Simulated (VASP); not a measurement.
Zr3Mn:

```
Zr Mn
1.0
     4.37322    0.00000    0.00000
     0.00000    4.37322    0.00000
     0.00000    0.00000    4.37322
Zr Mn
3 1
Direct
  0.00000 0.50000 0.50000
  0.50000 0.00000 0.50000
  0.50000 0.50000 0.00000
  0.00000 0.00000 0.00000
```

```yaml
Program: VASP 6.6.1
Task: relaxation of cell and atoms
Functional: PBE
Potentials_or_basis: VASP PAW PBE potentials, release 64 (Zr_sv, Mn_pv)
Cutoff: 600 eV
k_mesh: 10 × 10 × 10
Occupations: gaussian, width 0.1 eV
Spin: no spin polarisation
```

At the start: pressure -5.2 GPa; volume 20.91 Å³/atom.

Problem. Where does the relaxation end?

Solution. Over 4 steps the energy falls by 20.7 meV/atom and the volume is 19.79 Å³/atom (-5.4 %); space group Pm-3m (No. 221, to 0.1 Å) before and after.

Step by step:
| step | energy change (eV) | largest force (eV/Å) | pressure (GPa) | volume (Å³) |
| --- | --- | --- | --- | --- |
| 1 | 0.0000 | 0.0000 | -5.23 | 83.64 |
| 2 | 0.1156 | 0.0000 | 5.03 | 75.65 |
| 3 | -0.0704 | 0.0000 | -0.20 | 79.30 |
| 4 | -0.0828 | 0.0000 | -0.04 | 79.15 |

Final structure:
```cif
data_structure
_symmetry_space_group_name_H-M 'P 1'
_symmetry_Int_Tables_number 1
_cell_length_a 4.2935
_cell_length_b 4.2935
_cell_length_c 4.2935
_cell_angle_alpha 90.000
_cell_angle_beta 90.000
_cell_angle_gamma 90.000
_cell_volume 79.15
loop_
_atom_site_label
_atom_site_type_symbol
_atom_site_fract_x
_atom_site_fract_y
_atom_site_fract_z
_atom_site_occupancy
Zr1 Zr 0.00000 0.50000 0.50000 1
Zr2 Zr 0.50000 0.00000 0.50000 1
Zr3 Zr 0.50000 0.50000 0.00000 1
Mn1 Mn 0.00000 0.00000 0.00000 1
```

Caveat: the run has no spin polarisation.

The PBE cell relaxation behind this (4 atoms in its input) took 16 min of wall time on one MPI rank of Intel Xeon 6975P-C (Granite Rapids). Launch command: `mpirun -np 1 vasp_std > vasp.out`. The host was shared with other jobs, which can slow a run.
